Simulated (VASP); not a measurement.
Input of a VASP 6.6.1 run:

File INCAR:

```
PREC = Accurate ; ENCUT = 520
EDIFF = 1E-6 ; ISMEAR = -1
SIGMA = 0.05 ; LREAL = False
LASPH = True ; NELM = 80
ALGO = Normal ; ISIF = 2
LWAVE = False ; LCHARG = False
GGA = PS ; NBANDS = 46
```

Contents of KPOINTS:

```
Automatic mesh
0
Gamma
  4 4 4
```

POSCAR

```
ZnCu2SnSe4
1.0
   -2.8297564452      2.8292370510      5.6607473062
    2.8299719672     -2.8290242368      5.6608523051
    2.8297713848      2.8290282369     -5.6607266229
Cu Zn Sn Se
2 1 1 4
Direct
    0.0048636592      0.0076776233      0.0027448106
    0.7550771749      0.2574023216      0.5027882239
    0.2550494260      0.7574275357      0.5026372286
    0.5048680778      0.5075271367      0.0026538206
    0.1031199870      0.6377952127      0.9925583601
    0.3748035463      0.3672120615      0.4707649418
    0.6452240455      0.1159157999      0.0128364421
    0.8966856923      0.9091017013      0.5346122476
```

Potentials or basis: VASP PAW PBE potentials, release 64 (Cu, Zn, Sn_d, Se).

The run is started by

```console
$ cat potpaw_PBE.64/Cu/POTCAR potpaw_PBE.64/Zn/POTCAR potpaw_PBE.64/Sn_d/POTCAR potpaw_PBE.64/Se/POTCAR > POTCAR
$ mpirun -np 1 vasp_std > vasp.out
```

(1) Estimate the pressure.

(2) What does it give for the band gap on the k mesh?

(3) What does it give for the largest force?

Results:

(1) 0.2 GPa.

(2) 0.02 eV.

(3) 0.020 eV/Å.

Caveat: the smearing spreads over this small gap; semilocal functionals underestimate gaps, and a narrow one can read as zero; the PAW data sets were made with another functional, which shifts forces and pressure a little; spin-orbit coupling is left out, which moves the levels of the heavy elements.

The PBEsol single point behind this (8 atoms in its input) needed 13 min of wall time on one MPI rank of Intel Xeon (Emerald Rapids). The host was shared with other jobs.
